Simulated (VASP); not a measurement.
# Ir (I4_1/amd) in VASP: further runs, part 2 of 2

VASP 6.6.1. The steps go on from the part before.

### Step 3. Relaxation of shape and atoms at fixed volume, PBE

File INCAR:

```
  PREC = Accurate
  ENCUT = 600
  EDIFF = 1E-6
  ISMEAR = -1
  SIGMA = 0.05
  LREAL = False
  LASPH = True
  NELM = 100
  ALGO = Normal
  ISIF = 4
  LWAVE = False
  LCHARG = False
  GGA = PE
  IBRION = 2
  NSW = 50
  EDIFFG = -0.005
```

File KPOINTS:

```
regular mesh
0
Gamma
  18 18 18
```

File POSCAR:

```
Ir
1.0
   -2.1336226104      2.1336226104      1.2111867695
    2.1336226104     -2.1336226104      1.2111867695
    2.1336226104      2.1336226104     -1.2111867695
Ir
2
Direct
   -0.3750000000     -0.1250000000     -0.2500000000
    0.3750000000      0.1250000000      0.2500000000
```

Potentials or basis: VASP PAW PBE potentials, release 64 (Ir).

Run with:

```console
$ cat potpaw_PBE.64/Ir/POTCAR > POTCAR
$ mpirun -np 1 vasp_std > vasp.out
```

OUTCAR:

```text
PREC = Accurate
   ENCUT = 600
   EDIFF = 1E-6
   ISMEAR = -1
   LREAL = False
   LASPH = True
   NELM = 100
   ISIF = 4
   GGA = PE
   IBRION = 2
   NSW = 50
   EDIFFG = -0.005

 ion  position               nearest neighbor table
   1  0.625  0.875  0.750-   2 2.22   2 2.22   2 2.22   2 2.22   2 2.80   2 2.80   2 2.80   2 2.80

   2  0.375  0.125  0.250-   1 2.22   1 2.22   1 2.22   1 2.22   1 2.80   1 2.80   1 2.80   1 2.80

  LATTYP: Found a body centered tetragonal cell.
 ALAT       =     4.2672452208
 C/A-ratio  =     0.5676668234

  Lattice vectors:

 A1 = (  -2.1336226104,   2.1336226104,   1.2111867695)
 A2 = (   2.1336226104,  -2.1336226104,   1.2111867695)
 A3 = (   2.1336226104,   2.1336226104,  -1.2111867695)

Analysis of symmetry for initial positions (statically):
[... 380 lines left out ...]
      4       6.6376      2.00000
      5       7.7174      2.00000
      6      13.2500      2.00000
      7      13.2500      2.00000
      8      13.3556      2.00000
      9      13.3556      2.00000
     10      17.9446      0.00000
     11      20.1543      0.00000
     12      21.8077      0.00000
     13      21.8077      0.00000
[... 354 lines left out ...]
  band No.  band energies     occupation
      1       3.2696      2.00000
      2       4.4647      2.00000
      3       6.0891      2.00000
      4       7.7971      2.00000
      5       8.5192      2.00000
      6      10.0671      2.00000
      7      11.4951      2.00000
      8      13.1434      2.00000
      9      13.9023      2.00000
     10      16.9403      0.00000
     11      18.5364      0.00000
     12      23.5975      0.00000
     13      25.6295      0.00000

 [... further k-points ...]

------------------------ aborting loop because EDIFF is reached ----------------------------------------

  FORCE on cell =-STRESS in cart. coord.  units (eV):
  Direction    XX          YY          ZZ          XY          YZ          ZX
  --------------------------------------------------------------------------------------
  -------------------------------------------------------------------------------------
  Total       36.8880575     36.8880575     36.8802969     -0.0000000      0.0000000      0.0000000
  in kB     2679.7238978   2679.7238978   2679.1601294     -0.0000000      0.0000000      0.0000000
  external PRESSURE =    2679.5359750 kB  Pullay stress =       0.0000000 kB
[... 17 lines left out ...]
  FREE ENERGIE OF THE ION-ELECTRON SYSTEM (eV)
  ---------------------------------------------------
  free  energy   TOTEN  =       -10.3419041241 eV

  energy  without entropy=      -10.3316282166  energy(sigma->0) =      -10.33676617

 reached required accuracy - stopping structural energy minimisation
```

OSZICAR:

```text
N       E                     dE             d eps       ncg     rms          rms(c)
DAV:   1     0.184410756350E+03    0.18441E+03   -0.97292E+03 12480   0.164E+03
DAV:   2    -0.474920620978E+01   -0.18916E+03   -0.17579E+03 12655   0.412E+02
[... 87 lines left out ...]
DAV:   1    -0.103419038451E+02   -0.52022E-06   -0.54598E-06 13565   0.213E-02    0.198E-03
DAV:   2    -0.103419037595E+02    0.85653E-07   -0.90185E-08  6500   0.393E-03
  17 F= -.10341904E+02 E0= -.10336767E+02  d E =-.106660E-05
       N       E                     dE             d eps       ncg     rms          rms(c)
DAV:   1    -0.103419044036E+02   -0.55845E-06   -0.20459E-05 13250   0.408E-02    0.366E-03
DAV:   2    -0.103419041241E+02    0.27946E-06   -0.32300E-07  7475   0.755E-03
  18 F= -.10341904E+02 E0= -.10336766E+02  d E =-.143124E-05
```

Run time: 22 min. Hardware: 1 thread of Intel Xeon 8259CL, shared host; peak memory 0.31 GiB.

Results:

```yaml
Free_energy: -10.3419 eV
Energy_gained_by_relaxing: 21.8 meV/atom
Ionic_steps: 18
Pressure_after_relaxing: 268.0 GPa
Band_gap_on_the_k_mesh: zero (bands 9 and 10 overlap by 4.65 eV)
```

The path:
```
step  energy change (eV)  largest force (eV/Å)  pressure (GPa)  volume (Å³)
   1              0.0000                0.0000          269.10        22.05
   2              0.6037                0.0000          275.67        22.05
   3             -0.0431                0.0000          268.01        22.05
   4             -0.0437                0.0000          267.95        22.05
   5             -0.0437                0.0000          267.96        22.05
   6             -0.0437                0.0000          267.96        22.05
   7             -0.0437                0.0000          267.96        22.05
   8             -0.0437                0.0000          267.96        22.05
   9             -0.0437                0.0000          267.96        22.05
  10             -0.0437                0.0000          267.96        22.05
  11             -0.0437                0.0000          267.96        22.05
  12             -0.0437                0.0000          267.96        22.05
  13             -0.0437                0.0000          267.96        22.05
  14             -0.0437                0.0000          267.96        22.05
  15             -0.0437                0.0000          267.96        22.05
  16             -0.0437                0.0000          267.96        22.05
  17             -0.0437                0.0000          267.96        22.05
  18             -0.0437                0.0000          267.95        22.05
```

Final structure:
```
CELL_PARAMETERS angstrom
-2.15182 2.15182 1.19078
2.15182 -2.15182 1.19078
2.15182 2.15182 -1.19078
ATOMIC_POSITIONS crystal
Ir 0.62500 0.87500 0.75000
Ir 0.37500 0.12500 0.25000
```

Caveat: spin-orbit coupling is left out, which moves the levels of the heavy elements.

### Step 4. Relaxation of shape and atoms at fixed volume, PBE

This run uses another cell than the first one, of 12.32 Å³/atom.

File INCAR:

```
SYSTEM = Ir
ALGO = Normal
EDIFF = 1E-6
EDIFFG = -0.005
ENCUT = 600
GGA = PE
IBRION = 2
ISIF = 4
ISMEAR = -1
LASPH = .TRUE.
LCHARG = .FALSE.
LREAL = .FALSE.
LWAVE = .FALSE.
NELM = 80
NSW = 50
PREC = Accurate
SIGMA = 0.05
```

File KPOINTS:

```
k-points
0
G
  18 18 18
  0 0 0
```

File POSCAR:

```
Ir
1.0
   -2.2142118203      2.2142118203      1.2569345903
    2.2142118203     -2.2142118203      1.2569345903
    2.2142118203      2.2142118203     -1.2569345903
Ir
2
Direct
   -0.3750000000     -0.1250000000     -0.2500000000
    0.3750000000      0.1250000000      0.2500000000
```

Run with:

```console
$ cat potpaw_PBE.64/Ir/POTCAR > POTCAR
$ mpirun -np 1 vasp_std > vasp.out
```

It took 10 min on 1 thread of Intel Xeon 8259CL, shared host; peak memory 0.31 GiB.

It converged, with:

```
Free energy               : -13.6233 eV
Energy gained by relaxing : 13.0 meV/atom
Ionic steps               : 4
Pressure after relaxing   : 147.3 GPa
Band gap on the k mesh    : zero (bands 9 and 10 overlap by 4.02 eV)
```

The path:
```tsv
step	energy change (eV)	largest force (eV/Å)	pressure (GPa)	volume (Å³)
1	0.0000	0.0000	148.36	24.65
2	0.1785	0.0000	148.98	24.65
3	-0.0259	0.0000	147.36	24.65
4	-0.0260	0.0000	147.35	24.65
```

Final structure:
```cif
data_structure
_symmetry_space_group_name_H-M 'P 1'
_symmetry_Int_Tables_number 1
_cell_length_a 3.3891
_cell_length_b 3.3891
_cell_length_c 3.3891
_cell_angle_alpha 97.673
_cell_angle_beta 97.673
_cell_angle_gamma 137.136
_cell_volume 24.65
loop_
_atom_site_label
_atom_site_type_symbol
_atom_site_fract_x
_atom_site_fract_y
_atom_site_fract_z
_atom_site_occupancy
Ir1 Ir 0.62500 0.87500 0.75000 1
Ir2 Ir 0.37500 0.12500 0.25000 1
```

Levels at points of the mesh, in eV from the Fermi level:
```tsv
k point	band 5	band 6	band 7	band 8	band 9	band 10	band 11	band 12	band 13
(0.00, 0.00, 0.00)	-6.27	-1.52	-1.52	-1.43	-1.43	2.37	4.27	6.21	6.21
(0.50, 0.00, 0.00)	-4.05	-3.24	-2.18	-1.02	0.82	1.03	4.28	7.76	8.61
(0.50, 0.50, 0.00)	-4.97	-4.97	-2.64	-2.64	0.19	0.19	0.84	0.84	13.77
(0.50, 0.50, 0.50)	-2.20	-2.20	-1.80	-1.80	-0.75	-0.75	-0.70	-0.70	8.92
```

Caveat: spin-orbit coupling is left out, which moves the levels of the heavy elements.

### Step 5. The runs side by side

```tsv
task	potentials or basis	cell	cutoff (eV)	gap on the mesh (eV)	pressure (GPa)
single point	VASP PAW PBE potentials, release 64 (Ir_sv_GW)	a = 3.270 Å, angles 97.6, 97.6, 137.4°, 2 atoms	560	none	265.7
relaxation of shape and atoms at fixed volume	VASP PAW PBE potentials, release 64 (Ir)	relaxed from a = 3.251 Å, angles 98.0, 98.0, 136.3°, 2 atoms	600	none	268.0
relaxation of shape and atoms at fixed volume	VASP PAW PBE potentials, release 64 (Ir)	relaxed from a = 3.374 Å, angles 98.0, 98.0, 136.3°, 2 atoms	600	none	147.3
```

Alike in all rows: level PBE; no spin polarisation; k mesh 18 × 18 × 18; smearing fermi-dirac 0.05 eV.

Caveats: spin-orbit coupling is left out, which moves the levels of the heavy elements; the cell stands under pressure (at least some runs).

Total energies depend on the potentials used, so only differences within one code and one set of settings carry meaning.
